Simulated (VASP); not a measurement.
Be3ZnSe4:

```
Be Zn Se
1.0
     5.00589    0.00000    0.00000
    -2.50294    4.33523    0.00000
     0.00000    0.00000    6.73554
Be Zn Se
3 1 4
Direct
  0.50000 0.00000 0.75931
  0.00000 0.50000 0.75931
  0.50000 0.50000 0.75931
  0.00000 0.00000 0.15133
  0.33333 0.66667 0.50147
  0.66667 0.33333 0.50147
  0.00000 0.00000 0.56270
  0.00000 0.00000 0.83940
```

The cell was generated, and may not be a known phase.

- Program: VASP 6.6.1
- Task: relaxation of cell and atoms
- Functional: PBE
- Potentials or basis: VASP PAW PBE potentials, release 64 (Be, Zn, Se)
- Cutoff: 600 eV
- k mesh: 3 × 3 × 2
- Occupations: gaussian, width 0.15 eV
- Spin: no spin polarisation

At the start: pressure 27.9 GPa; volume 18.27 Å³/atom.

Q: How do energy, volume and symmetry change on relaxing?

A: Over 26 steps the energy falls by 1298.4 meV/atom and the volume is 32.79 Å³/atom (+79.5 %); space group P6mm (No. 183, to 0.1 Å) before and after.

The path:
```csv
step,energy change (eV),largest force (eV/Å),pressure (GPa),volume (Å³)
1,0.0000,16.8633,27.91,146.17
2,-5.4481,2.7250,-4.82,222.48
3,-6.5756,3.7054,-0.16,182.02
4,-6.5807,3.4506,-0.98,185.85
5,-6.5836,3.5482,-0.68,184.40
6,-7.2534,2.0244,-0.73,185.28
7,-7.2534,2.0260,-0.73,185.28
8,-7.8561,2.8563,1.54,183.08
9,-7.5765,6.9970,14.32,177.21
10,-8.0776,3.9253,4.31,181.19
11,-8.4756,2.2686,4.26,184.68
12,-9.0314,2.8968,5.94,195.39
13,-9.4380,2.7728,4.55,207.49
14,-9.9422,2.6225,1.84,246.65
15,-10.2745,1.4178,0.39,252.11
16,-10.3513,0.4847,-0.43,256.56
17,-10.3519,0.5772,-0.38,256.19
18,-10.3697,0.3028,0.08,254.96
19,-10.3707,0.3926,0.21,254.63
20,-10.3762,0.1633,0.22,255.29
21,-10.3781,0.1432,0.23,255.96
22,-10.3810,0.1290,0.10,257.45
23,-10.3836,0.1481,-0.25,261.77
24,-10.3852,0.0944,-0.19,262.28
25,-10.3860,0.1253,-0.13,262.85
26,-10.3868,0.0599,-0.08,262.32
```

Final structure:
```yaml
crystal:
  lattice:
    - [6.10403, 0.00000, 0.00000]
    - [-3.05202, 5.28625, 0.00000]
    - [0.00000, 0.00000, 8.12970]
  atoms:
    - { symbol: Be, position: [0.50000, 0.00000, 0.73537] }
    - { symbol: Be, position: [0.00000, 0.50000, 0.73537] }
    - { symbol: Be, position: [0.50000, 0.50000, 0.73537] }
    - { symbol: Zn, position: [0.00000, 0.00000, 0.14728] }
    - { symbol: Se, position: [0.33333, 0.66667, 0.60175] }
    - { symbol: Se, position: [0.66667, 0.33333, 0.60175] }
    - { symbol: Se, position: [0.00000, 0.00000, 0.41811] }
    - { symbol: Se, position: [0.00000, 0.00000, 0.85928] }
```

Caveat: the k points lie up to 0.40 Å⁻¹ apart in the final cell; the volume moved by over 15 % at a fixed basis, so the end points are rough; the relaxation stopped at a loose force limit of 0.08 eV/Å, so its end isn't a converged minimum.

Run time: the PBE cell relaxation behind this (8 atoms in its input) took 8.9 min (wall time) on one MPI rank of Intel Xeon 8481C. Command: `mpirun -np 1 vasp_std > vasp.out`. The host was shared, so the time is rough.
